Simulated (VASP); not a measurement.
Write the native input for VASP 6.6.1 that does the following.

```
Task                   : single point
Functional             : PBE
Potentials or basis    : VASP PAW PBE potentials, release 64 (Ga_d, Te, S)
Cutoff                 : 500 eV
k mesh                 : 12 × 12 × 2
Occupations            : gaussian, width 0.02 eV
Spin                   : no spin polarisation
Dipole correction      : no
Further INCAR settings : ALGO = Normal; EDIFF = 1e-06; NBANDS = 41
```

The structure of Ga2TeS5 lies in POSCAR:

```
Ga2TeS5
1.0
    3.7135064917      0.0000000000      0.0000000000
   -1.8567532458      3.2159909589      0.0000000000
    0.0000000000      0.0000000000     16.7977892605
Ga Te S
2 1 5
Direct
    0.3333333333      0.6666666667      0.3008566084
    0.6666666667      0.3333333333      0.0776862138
    0.3333333333      0.6666666667      0.6885629507
    0.6666666667      0.3333333333      0.3610918798
    0.3333333333      0.6666666667      0.1682646086
    0.0000000000      0.0000000000      0.0109438256
    0.0000000000      0.0000000000      0.5933332392
    0.6666666667      0.3333333333      0.7832606739
```

These files were run (other wordings do the same):

INCAR

```
PREC = Accurate
ENCUT = 500
EDIFF = 1E-6
ISMEAR = 0
SIGMA = 0.02
LREAL = F
LASPH = T
NELM = 120
ALGO = Normal
ISIF = 2
LWAVE = F
LCHARG = F
GGA = PE
NBANDS = 41
GGA_COMPAT = F
```

KPOINTS

```
regular mesh
0
Gamma
  12 12 2
```

Potentials or basis: VASP PAW PBE potentials, release 64 (Ga_d, Te, S).

Run with:

```sh
$ cat potpaw_PBE.64/Ga_d/POTCAR potpaw_PBE.64/Te/POTCAR potpaw_PBE.64/S/POTCAR > POTCAR
$ mpirun -np 1 vasp_std > vasp.out
```

It gave:

```
Pressure               : 0.0 GPa
Largest force          : 0.024 eV/Å
Band gap on the k mesh : 0.79 eV (least direct gap 1.38 eV)
```

Caveat: spin-orbit coupling is left out, which moves the levels of the heavy elements; this functional lacks dispersion, which binds layers or chains, so the pressure and a relaxed spacing across them are unreliable.

It took 7.4 min on 1 thread of Oxide Virtual Turin-like Processor, with other jobs on the host, peak memory 0.43 GiB.
